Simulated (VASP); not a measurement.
Write the native input for VASP 6.6.1 that does the following.

| Quantity | Value |
| --- | --- |
| Task | single point |
| Functional | PBE |
| Potentials or basis | VASP PAW PBE potentials, release 64 (Al, Ga_d) |
| Cutoff | 520 eV |
| k mesh | 6 × 6 × 6 |
| Occupations | gaussian, width 0.1 eV |
| Spin | no spin polarisation |
| Dipole correction | no |
| Further INCAR settings | ALGO = Normal; EDIFF = 1e-06; NBANDS = 22 |

The structure of AlGa2 lies in POSCAR:

```
AlGa2
1.0
    4.6821024974      0.0000000000      0.0000000000
   -2.3410512487      4.0548197059      0.0000000000
    0.0000000000      0.0000000000      2.8731992209
Al Ga
1 2
Direct
    0.0000000000      0.0000000000      0.0000000000
    0.3333333333      0.6666666667      0.4143011292
    0.6666666667      0.3333333333      0.5856988708
```

The cell was generated, and may not be a known phase.

One way to write it, as run:

INCAR

```
PREC     = Accurate       # precision mode
ENCUT    = 520            # plane-wave cutoff, eV
EDIFF    = 1E-6           # SCF threshold, eV
ISMEAR   = 0              # smearing method
SIGMA    = 0.1            # smearing width, eV
LREAL    = False          # projectors in reciprocal space
LASPH    = True           # aspherical terms in the spheres
NELM     = 60             # most SCF steps
ALGO     = Normal         # electronic algorithm
ISIF     = 2              # what is computed and relaxed
LWAVE    = False          # write WAVECAR
LCHARG   = True           # write CHGCAR
GGA      = PE             # functional
LELF     = True           # ELF
LVHAR    = True         
NBANDS   = 22             # bands
```

KPOINTS

```
regular mesh
0
Gamma
  6 6 6
```

Potentials or basis: VASP PAW PBE potentials, release 64 (Al, Ga_d).

Command:

```console
$ cat potpaw_PBE.64/Al/POTCAR potpaw_PBE.64/Ga_d/POTCAR > POTCAR
$ mpirun -np 1 vasp_std > vasp.out
```

It gave:

```yaml
Pressure: 0.2 GPa
Largest_force: 0.012 eV/Å
Band_gap_on_the_k_mesh: zero (an odd number of electrons rules out a gap without spin polarisation)
```

Caveat: the k points lie up to 0.36 Å⁻¹ apart, too coarse for converged energies and pressures of a metal.

Wall time 56 s on 1 thread of AMD EPYC 9755 128-Core Processor, on a shared host, peak memory 0.16 GiB.
